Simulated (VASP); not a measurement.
# MgS (F-43m) in VASP: a series of runs, part 2 of 2

VASP 6.6.1.

## (3) Single point, PBEsol

Input file INCAR:

```
SYSTEM = MgS
PREC = Accurate
ENCUT = 600
EDIFF = 1E-6
ISMEAR = 0
SIGMA = 0.02
LREAL = .FALSE.
LASPH = .TRUE.
NELM = 120
ALGO = Normal
ISIF = 2
LWAVE = .FALSE.
LCHARG = .FALSE.
GGA = PS
NBANDS = 16
GGA_COMPAT = .FALSE.
```

Input file KPOINTS:

```
Automatic mesh
0
G
  6 4 6
  0 0 0
```

Input file POSCAR:

```
MgS
1.0
    3.9964148638      0.0000000000      0.0000000000
    0.0000000000      5.6517841013      0.0000000000
    0.0000000000      0.0000000000      3.9964148638
Mg S
2 2
Direct
    0.0000000000      0.0000000000      0.0000000000
    0.5000000000      0.5000000000      0.5000000000
    0.0000000000      0.2500000000      0.5000000000
    0.5000000000      0.7500000000      0.0000000000
```

Potentials or basis: VASP PAW PBE potentials, release 64 (Mg, S).

The run is started by

```
> cat potpaw_PBE.64/Mg/POTCAR potpaw_PBE.64/S/POTCAR > POTCAR
> mpirun -np 1 vasp_std > vasp.out
```

OUTCAR:

```text
SYSTEM = MgS
   PREC = Accurate
   ENCUT = 600
   EDIFF = 1E-6
   ISMEAR = 0
   LREAL = .FALSE.
   LASPH = .TRUE.
   NELM = 120
   ISIF = 2
   GGA = PS

 ion  position               nearest neighbor table
   1  0.000  0.000  0.000-   3 2.45   4 2.45   3 2.45   4 2.45
   2  0.500  0.500  0.500-   3 2.45   4 2.45   4 2.45   3 2.45
   3  0.000  0.250  0.500-   1 2.45   2 2.45   1 2.45   2 2.45
   4  0.500  0.750  0.000-   1 2.45   2 2.45   2 2.45   1 2.45

  LATTYP: Found a simple tetragonal cell.
 ALAT       =     3.9964148638
 C/A-ratio  =     1.4142135624
[... 671 lines left out ...]
  --------------------------------------------------------------------------------------
  -------------------------------------------------------------------------------------
  Total       -0.0357944     -0.0402228     -0.0357944      0.0000000      0.0000000      0.0000000
  in kB       -0.6353297     -0.7139310     -0.6353297      0.0000000      0.0000000      0.0000000
  external PRESSURE =      -0.6615302 kB  Pullay stress =       0.0000000 kB

 VOLUME and BASIS-vectors are now :
 -----------------------------------------------------------------------------
  energy-cutoff  :      600.00
  volume of cell :       90.27
      direct lattice vectors                 reciprocal lattice vectors
     3.996414864  0.000000000  0.000000000     0.250224272  0.000000000  0.000000000
     0.000000000  5.651784101  0.000000000     0.000000000  0.176935280  0.000000000
     0.000000000  0.000000000  3.996414864     0.000000000  0.000000000  0.250224272

 POSITION                                       TOTAL-FORCE (eV/Angst)
 -----------------------------------------------------------------------------------
      0.00000      0.00000      0.00000         0.000000      0.000000      0.000000
      1.99821      2.82589      1.99821        -0.000000      0.000000      0.000000
      0.00000      1.41295      1.99821         0.000000     -0.000000     -0.000000
      1.99821      4.23884      0.00000        -0.000000     -0.000000     -0.000000
 -----------------------------------------------------------------------------------
    total drift:                                0.000000     -0.000000     -0.000000

  FREE ENERGIE OF THE ION-ELECTRON SYSTEM (eV)
  ---------------------------------------------------
  free  energy   TOTEN  =       -17.8357542190 eV

  energy  without entropy=      -17.8357542190  energy(sigma->0) =      -17.83575422
```

Run time: 45 s. Hardware: 1 thread of Intel Xeon 8481C, shared host; peak memory 0.23 GiB.

Results:

- Free energy: -17.8358 eV
- Pressure: -0.1 GPa
- Band gap on the k mesh: 3.32 eV

Caveat: the PAW data sets were made with another functional, which shifts forces and pressure a little.

## (4) Relaxation of the atoms, PBEsol

Input file INCAR:

```
  PREC = Accurate
  ENCUT = 520
  EDIFF = 1E-7
  ISMEAR = 0
  SIGMA = 0.02
  LREAL = F
  LASPH = T
  NELM = 120
  ALGO = Normal
  ISIF = 2
  LWAVE = F
  LCHARG = F
  GGA = PS
  IBRION = 2
  NSW = 80
  EDIFFG = -0.005
  GGA_COMPAT = F
  NELMIN = 4
```

Input file KPOINTS:

```
Automatic mesh
0
Gamma
  6 4 6
```

POSCAR is that of step 3.

Potentials or basis: VASP PAW PBE potentials, release 64 (Mg, S).

The run is started by

```
> cat potpaw_PBE.64/Mg/POTCAR potpaw_PBE.64/S/POTCAR > POTCAR
> mpirun -np 1 vasp_std > vasp.out
```

OUTCAR:

```text
PREC = Accurate
   ENCUT = 520
   EDIFF = 1E-7
   ISMEAR = 0
   LREAL = F
   LASPH = T
   NELM = 120
   ISIF = 2
   GGA = PS
   IBRION = 2
   NSW = 80
   EDIFFG = -0.005
   NELMIN = 4

 ion  position               nearest neighbor table
   1  0.000  0.000  0.000-   3 2.45   4 2.45   3 2.45   4 2.45
   2  0.500  0.500  0.500-   3 2.45   4 2.45   4 2.45   3 2.45
   3  0.000  0.250  0.500-   1 2.45   2 2.45   1 2.45   2 2.45
   4  0.500  0.750  0.000-   1 2.45   2 2.45   2 2.45   1 2.45

  LATTYP: Found a simple tetragonal cell.
 ALAT       =     3.9964148638
[... 578 lines left out ...]
  -------------------------------------------------------------------------------------
  Total       -0.0480628     -0.0524022     -0.0480628      0.0000000     -0.0000000      0.0000000
  in kB       -0.8530858     -0.9301086     -0.8530858      0.0000000     -0.0000000      0.0000000
  external PRESSURE =      -0.8787601 kB  Pullay stress =       0.0000000 kB

 VOLUME and BASIS-vectors are now :
 -----------------------------------------------------------------------------
  energy-cutoff  :      520.00
  volume of cell :       90.27
      direct lattice vectors                 reciprocal lattice vectors
     3.996414864  0.000000000  0.000000000     0.250224272  0.000000000  0.000000000
     0.000000000  5.651784101  0.000000000     0.000000000  0.176935280  0.000000000
     0.000000000  0.000000000  3.996414864     0.000000000  0.000000000  0.250224272

 POSITION                                       TOTAL-FORCE (eV/Angst)
 -----------------------------------------------------------------------------------
      0.00000      0.00000      0.00000        -0.000000      0.000000     -0.000000
      1.99821      2.82589      1.99821        -0.000000      0.000000     -0.000000
      0.00000      1.41295      1.99821        -0.000000     -0.000000      0.000000
      1.99821      4.23884      0.00000         0.000000     -0.000000      0.000000
 -----------------------------------------------------------------------------------
    total drift:                                0.000000      0.000000      0.000000

  FREE ENERGIE OF THE ION-ELECTRON SYSTEM (eV)
  ---------------------------------------------------
  free  energy   TOTEN  =       -17.8347757568 eV

  energy  without entropy=      -17.8347757568  energy(sigma->0) =      -17.83477576

 reached required accuracy - stopping structural energy minimisation
```

CONTCAR:

```text
MgS
   1.00000000000000
     3.9964148638000001    0.0000000000000000    0.0000000000000000
     0.0000000000000000    5.6517841012999996    0.0000000000000000
     0.0000000000000000    0.0000000000000000    3.9964148638000001
  Mg              S
     2     2
Direct
     0.0000000000000000    0.0000000000000000    0.0000000000000000
     0.5000000000000000    0.5000000000000000    0.5000000000000000
     0.0000000000000000    0.2500000000000000    0.5000000000000000
     0.5000000000000000    0.7500000000000000    0.0000000000000000

  0.00000000E+00  0.00000000E+00  0.00000000E+00
  0.00000000E+00  0.00000000E+00  0.00000000E+00
  0.00000000E+00  0.00000000E+00  0.00000000E+00
  0.00000000E+00  0.00000000E+00  0.00000000E+00
```

Wall time 39 s (1 thread of Intel Xeon 8481C, shared host); peak memory 0.2 GiB.

Results:

```yaml
Free_energy: -17.8348 eV
Pressure_after_relaxing: -0.1 GPa
Band_gap_on_the_k_mesh: 3.32 eV
```

Final structure:
```cif
data_structure
_symmetry_space_group_name_H-M 'P 1'
_symmetry_Int_Tables_number 1
_cell_length_a 3.9964
_cell_length_b 5.6518
_cell_length_c 3.9964
_cell_angle_alpha 90.000
_cell_angle_beta 90.000
_cell_angle_gamma 90.000
_cell_volume 90.27
loop_
_atom_site_label
_atom_site_type_symbol
_atom_site_fract_x
_atom_site_fract_y
_atom_site_fract_z
_atom_site_occupancy
Mg1 Mg 0.00000 0.00000 0.00000 1
Mg2 Mg 0.50000 0.50000 0.50000 1
S1 S 0.00000 0.25000 0.50000 1
S2 S 0.50000 0.75000 0.00000 1
```

Caveat: the relaxation stopped at its first step, so nothing moved; the PAW data sets were made with another functional, which shifts forces and pressure a little.

## (5) The runs side by side

| task | cell | k mesh | cutoff (eV) | smearing | gap on the mesh (eV) | pressure (GPa) |
| --- | --- | --- | --- | --- | --- | --- |
| single point | as given | 4 × 4 × 4 | 600 | gaussian 0.1 eV | 3.32 | 0.0 |
| single point | as given | 6 × 4 × 6 | 600 | gaussian 0.02 eV | 3.32 | -0.1 |
| relaxation of the atoms | atoms relaxed | 6 × 4 × 6 | 520 | gaussian 0.02 eV | 3.32 | -0.1 |

Alike in all rows: level PBEsol; potentials or basis VASP PAW PBE potentials, release 64 (Mg, S); no spin polarisation.

Caveats: the PAW data sets were made with another functional, which shifts forces and pressure a little; the relaxation stopped at its first step, so nothing moved (at least some runs).

Total energies depend on the potentials used, so only differences within one code and one set of settings carry meaning.
